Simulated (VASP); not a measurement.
# LaTiO3 (Pm-3m) in VASP: further runs, part 2 of 2

VASP 6.6.1.

### 3 Single point, LDA+U, collinear spin, zero start

Input file INCAR:

```
SYSTEM = LaTiO3
ALGO = Normal
EDIFF = 1E-6
ENCUT = 1340
GGA = CA
GGA_COMPAT = .False.
ISIF = 2
ISMEAR = 0
ISPIN = 2
LASPH = .True.
LCHARG = .False.
LDAU = .True.
LDAUJ = 0 0 0
LDAUL = -1 2 -1
LDAUPRINT = 1
LDAUTYPE = 2
LDAUU = 0 5 0
LMAXMIX = 6
LORBIT = 11
LREAL = .False.
LWAVE = .False.
MAGMOM = 0 0 0 0 0
NBANDS = 32
NELM = 200
NUPDOWN = 0.0
PREC = Accurate
SIGMA = 0.05
```

Input file KPOINTS:

```
k-points
0
Gamma
  5 5 5
  0 0 0
```

Input file POSCAR:

```
LaTiO3
1.0
    3.9200046000      0.0000000000      0.0000000000
    0.0000000000      3.9200046000      0.0000000000
    0.0000000000      0.0000000000      3.9200046000
La Ti O
1 1 3
Direct
    0.0000000000      0.0000000000      0.0000000000
    0.5000000000      0.5000000000      0.5000000000
    0.0000000000      0.5000000000      0.5000000000
    0.5000000000      0.5000000000      0.0000000000
    0.5000000000      0.0000000000      0.5000000000
```

Potentials or basis: VASP PAW LDA potentials, release 64 (La, Ti_sv, O_h).

On the command line:

```sh
$ cat potpaw_LDA.64/La/POTCAR potpaw_LDA.64/Ti_sv/POTCAR potpaw_LDA.64/O_h/POTCAR > POTCAR
$ mpirun -np 1 vasp_std > vasp.out
```

It took 2.3 min on 1 thread of Intel Xeon Platinum 8375C at 2.90GHz (Ice Lake), shared host; peak memory 0.39 GiB.

It converged, with:

| Item | Value |
| --- | --- |
| Free energy | -44.1800 eV |
| Pressure | -1.3 GPa |
| Net moment | 0.00 μB per cell |
| Valence electrons inside the program's atomic spheres | La 8.48; Ti 10.34; O 3.37 |

Eigenvalues of the final occupation matrices:
```csv
site,spin,trace,eigenvalues
site 2 d,1,0.91,0.16 0.16 0.16 0.21 0.21
site 2 d,2,0.91,0.16 0.16 0.16 0.21 0.21
```

Caveat: spin-orbit coupling is left out, which moves the levels of the heavy elements; the total moment is fixed, so each spin has its own Fermi level.

### 4 Single point, LDA+U, collinear spin

Input file INCAR:

```
ALGO = Normal ; EDIFF = 1E-6
ENCUT = 1340 ; GGA_COMPAT = False
ISIF = 2 ; ISMEAR = 0
ISPIN = 2 ; LASPH = True
LCHARG = False ; LDAU = True
LDAUJ = 0 0 0 ; LDAUL = -1 2 -1
LDAUPRINT = 1 ; LDAUTYPE = 2
LDAUU = 0 5 0 ; LMAXMIX = 6
LORBIT = 11 ; LREAL = False
LWAVE = False ; MAGMOM = 0 1 0 0 0
NBANDS = 32 ; NELM = 200
PREC = Accurate ; SIGMA = 0.05
```

Input file KPOINTS:

```
k-points
0
Gamma
  5 5 5
```

POSCAR is that of step 3.

Potentials or basis: VASP PAW LDA potentials, release 64 (La, Ti_sv, O_h).

On the command line:

```sh
$ cat potpaw_LDA.64/La/POTCAR potpaw_LDA.64/Ti_sv/POTCAR potpaw_LDA.64/O_h/POTCAR > POTCAR
$ mpirun -np 1 vasp_std > vasp.out
```

OUTCAR:

```text
EDIFF = 1E-6
   ENCUT = 1340
   ISIF = 2
   ISMEAR = 0
   ISPIN = 2
   LASPH = True
   LORBIT = 11
   LREAL = False
   NELM = 200
   PREC = Accurate

 ion  position               nearest neighbor table
   1  0.000  0.000  0.000-
   2  0.500  0.500  0.500-   3 1.96   4 1.96   5 1.96   4 1.96   5 1.96   3 1.96
   3  0.000  0.500  0.500-   2 1.96   2 1.96
   4  0.500  0.500  0.000-   2 1.96   2 1.96
   5  0.500  0.000  0.500-   2 1.96   2 1.96

  LATTYP: Found a simple cubic cell.
 ALAT       =     3.9200046000

  Lattice vectors:

 A1 = (   3.9200046000,   0.0000000000,   0.0000000000)
 A2 = (   0.0000000000,   3.9200046000,   0.0000000000)
 A3 = (   0.0000000000,   0.0000000000,   3.9200046000)

Analysis of symmetry for initial positions (statically):
[... 935 lines left out ...]
  -------------------------------------------------------------------------------------
  Total       -0.3289245     -0.3289245     -0.3289245     -0.0000000      0.0000000      0.0000000
  in kB       -8.7487709     -8.7487709     -8.7487709     -0.0000000      0.0000000      0.0000000
  external PRESSURE =      -8.7487709 kB  Pullay stress =       0.0000000 kB

 VOLUME and BASIS-vectors are now :
 -----------------------------------------------------------------------------
  energy-cutoff  :     1340.00
  volume of cell :       60.24
      direct lattice vectors                 reciprocal lattice vectors
     3.920004600  0.000000000  0.000000000     0.255101741  0.000000000  0.000000000
     0.000000000  3.920004600  0.000000000     0.000000000  0.255101741  0.000000000
     0.000000000  0.000000000  3.920004600     0.000000000  0.000000000  0.255101741

 POSITION                                       TOTAL-FORCE (eV/Angst)
 -----------------------------------------------------------------------------------
      0.00000      0.00000      0.00000         0.000000      0.000000      0.000000
      1.96000      1.96000      1.96000         0.000000      0.000000      0.000000
      0.00000      1.96000      1.96000         0.000000      0.000000      0.000000
      1.96000      1.96000      0.00000         0.000000      0.000000      0.000000
      1.96000      0.00000      1.96000         0.000000      0.000000      0.000000
 -----------------------------------------------------------------------------------
    total drift:                                0.000000     -0.000000     -0.000000

  FREE ENERGIE OF THE ION-ELECTRON SYSTEM (eV)
  ---------------------------------------------------
  free  energy   TOTEN  =       -44.2477930305 eV

  energy  without entropy=      -44.2467395482  energy(sigma->0) =      -44.24726629

 total charge

# of ion       s       p       d       f       tot
--------------------------------------------------
    1        2.009   5.664   0.528   0.268   8.470
    2        2.230   6.321   1.807   0.000  10.357
    3        1.027   2.340   0.000   0.000   3.367
    4        1.027   2.340   0.000   0.000   3.367
    5        1.027   2.340   0.000   0.000   3.367
--------------------------------------------------
tot          7.321  19.005   2.335   0.268  28.928

 magnetization (x)

# of ion       s       p       d       f       tot
--------------------------------------------------
    1       -0.001   0.001  -0.058  -0.078  -0.137
    2       -0.003  -0.004  -0.480   0.000  -0.486
    3        0.000   0.010   0.000   0.000   0.011
    4        0.000   0.010   0.000   0.000   0.011
    5        0.000   0.010   0.000   0.000   0.011
--------------------------------------------------
tot         -0.003   0.028  -0.538  -0.078  -0.591
```

stdout:

```text
POSCAR found type information on POSCAR LaTiO
 POSCAR found :  3 types and       5 ions
 scaLAPACK will be used
 LDA part: xc-table for (Slater(with rela. corr.)+CA(PZ))
 , standard interpolation
 POSCAR, INCAR and KPOINTS ok, starting setup
 FFT: planning ... GRIDC
 FFT: planning ... GRID_SOFT
 FFT: planning ... GRID
 WAVECAR not read
 entering main loop
```

It took 99 s on 1 thread of AMD EPYC 9R45 (Zen 5), shared host; peak memory 0.36 GiB.

Results:

| Item | Value |
| --- | --- |
| Free energy | -44.2478 eV |
| Pressure | -0.9 GPa |
| Net moment | -0.73 μB per cell |
| Site moments | La -0.14; Ti -0.49; O +0.01 μB |
| Valence electrons inside the program's atomic spheres | La 8.47; Ti 10.36; O 3.37 |

Eigenvalues of the final occupation matrices:
```tsv
site	spin	trace	eigenvalues
site 2 d	1	0.68	0.09 0.09 0.09 0.21 0.21
site 2 d	2	1.16	0.21 0.21 0.24 0.24 0.24
```

Caveat: a moment this small can come from the mesh or the smearing; spin-orbit coupling is left out, which moves the levels of the heavy elements.
